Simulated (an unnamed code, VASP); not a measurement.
# Sn4Se5: VASP beside the unnamed code

INCAR

```
PREC = Accurate
ENCUT = 520
EDIFF = 1E-7
ISMEAR = 0
SIGMA = 0.05
LREAL = False
LASPH = True
NELM = 100
ALGO = Normal
ISIF = 2
LWAVE = False
LCHARG = False
LDIPOL = True
IDIPOL = 3
DIPOL = 0.5 0.5 0.500
GGA = PE
NBANDS = 53
```

Contents of KPOINTS:

```
Automatic mesh
0
Gamma
  9 9 1
```

The input POSCAR:

```
Sn4Se5
1.0
    4.2862138071      0.0000000000      0.0000000000
   -2.1431069035      3.7119700430      0.0000000000
    0.0000000000      0.0000000000     28.9987156744
Se Sn
5 4
Direct
    0.3333333333      0.6666666667      0.2586321437
    0.0000000000      0.0000000000      0.3793160719
    0.6666666667      0.3333333333      0.5000000000
    0.3333333333      0.6666666667      0.6206839281
    0.0000000000      0.0000000000      0.7413678563
    0.6666666667      0.3333333333      0.3189741078
    0.3333333333      0.6666666667      0.4396580359
    0.0000000000      0.0000000000      0.5603419641
    0.6666666667      0.3333333333      0.6810258922
```

Input for the unnamed code:

```yaml
crystal:
  lattice:
    - [4.2862138071, 0.0, 0.0]
    - [-2.1431069035, 3.711970043, 0.0]
    - [0.0, 0.0, 28.9987156744]
  atoms:
    - { symbol: Se, position: [0.3333333333, 0.6666666667, 0.2586321437] }
    - { symbol: Sn, position: [0.6666666667, 0.3333333333, 0.3189741078] }
    - { symbol: Se, position: [0.0, 0.0, 0.3793160719] }
    - { symbol: Sn, position: [0.3333333333, 0.6666666667, 0.4396580359] }
    - { symbol: Se, position: [0.6666666667, 0.3333333333, 0.5] }
    - { symbol: Sn, position: [0.0, 0.0, 0.5603419641] }
    - { symbol: Se, position: [0.3333333333, 0.6666666667, 0.6206839281] }
    - { symbol: Sn, position: [0.6666666667, 0.3333333333, 0.6810258922] }
    - { symbol: Se, position: [0.0, 0.0, 0.7413678563] }
basis:
  ecutwfc: 420
kpoints:
  mp_grid: { grid: [9, 9, 1] }
hamiltonian:
  xc: pbe
scf:
  occupations: { method: gaussian, width: 0.05 }
  mixing: { preconditioner: none, beta: 0.7 }
  max_iter: 68
output:
  forces: true
  stress: true
  eigenvalues: true
efield:
  axis: 3
  dipole_correction: true
  ramp_width: 0.04
```

Alike in both runs: task single point; functional PBE; k mesh 9 × 9 × 1; occupations gaussian, width 0.05 eV; no spin polarisation.

|  | VASP | unnamed code |
| --- | --- | --- |
| version | VASP 6.6.1 | unnamed code |
| potentials or method | VASP PAW PBE potentials, release 64 (Se, Sn_d) | scalar-relativistic, plane waves, PAW |
| plane-wave cutoff (eV) | 520 | 420 |
| valence electrons in the cell | 86 | 136 |

|  | VASP | unnamed code | unnamed code less VASP |
| --- | --- | --- | --- |
| gap on the k mesh at the Fermi level (eV) | none | none | - |
| rms of the force components (eV/Å) | 0.699 | 0.699 | +0.0010 |

A gap of «none» marks a metal or a gap that the smearing closes. VASP's potentials hold 86 valence electrons a cell and the unnamed code's 136, so a difference there can come from the potentials and not from the codes.

Cost of the runs:

- unnamed code: 91 s of wall time on 1 thread of an Intel Xeon at 2.7 GHz, started by `dft run input.yaml --threads 1 --pin off --max-ram 2560MiB --backend cpu --events-out ev --progress --plain --runs-dir out`.

Each run was timed once on a host shared with other jobs, which can slow it. A time includes anything else that the run computed. The unnamed code was a development build.
